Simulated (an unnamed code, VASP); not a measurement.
# Nb: VASP beside the unnamed code

Contents of INCAR:

```
SYSTEM = Nb
PREC = Accurate
ENCUT = 520
EDIFF = 1E-7
ISMEAR = -1
SIGMA = 0.1
LREAL = .FALSE.
LASPH = .TRUE.
NELM = 100
ALGO = Normal
ISIF = 2
LWAVE = .FALSE.
LCHARG = .TRUE.
GGA = PE
LELF = .TRUE.
LVHAR = .TRUE.
NBANDS = 20
```

Contents of KPOINTS:

```
Automatic mesh
0
G
  15 15 15
  0 0 0
```

Contents of POSCAR:

```
Nb
1.0
   -2.0582483198      2.0582483198      1.1324879805
    2.0582483198     -2.0582483198      1.1324879805
    2.0582483198      2.0582483198     -1.1324879805
Nb
2
Direct
   -0.3750000000     -0.1250000000     -0.2500000000
    0.3750000000      0.1250000000      0.2500000000
```

Input for the unnamed code:

```yaml
crystal:
  lattice:
    - [-2.0582483198, 2.0582483198, 1.1324879805]
    - [2.0582483198, -2.0582483198, 1.1324879805]
    - [2.0582483198, 2.0582483198, -1.1324879805]
  atoms:
    - { symbol: Nb, position: [-0.375, -0.125, -0.25] }
    - { symbol: Nb, position: [0.375, 0.125, 0.25] }
kpoints:
  mp_grid: { grid: [15, 15, 15] }
scf:
  occupations: { method: fermi_dirac, width: 0.1 }
hamiltonian:
  xc: pbe
  pseudopotentials: { kind: paw }
output:
  forces: true
  stress: true
  eigenvalues: true
  populations: true
```

Change from the starting cell: volume scaled by 0.5, PAW files.

Alike in both runs: task single point; functional PBE; k mesh 15 × 15 × 15; occupations fermi-dirac, width 0.1 eV; no spin polarisation.

```csv
,VASP,unnamed code
version,VASP 6.6.1,unnamed code
potentials or method,"VASP PAW PBE potentials, release 64 (Nb_sv)","PAW with the unnamed code's default frozen-core files, scalar-relativistic"
plane-wave cutoff (eV),520,420
valence electrons in the cell,26,26
```

The unnamed code gave:

```
pressure (GPa)                                                : 388.6
traceless stress, the component that is largest in VASP (GPa) : 0.07
```

Task: Estimate VASP's values.

Result: Pressure (GPa): 389.9; traceless stress, the component that is largest in VASP (GPa): 0.07.

Both programs put the cell under a high pressure, so it lies far from rest at this level.

Noted on VASP's run: the cell as given lies far from equilibrium.

Cost of the runs:

- unnamed code: 7.5 s of wall time on 1 thread of an Arm Neoverse V1, started by `dft run input.yaml --threads 1 --pin off --max-ram 2048MiB --backend cpu --events-out ev --progress --plain --runs-dir out`.

Each run was timed once on a shared host, so it is rough. A time includes anything else that the run computed. The unnamed code was a development build.
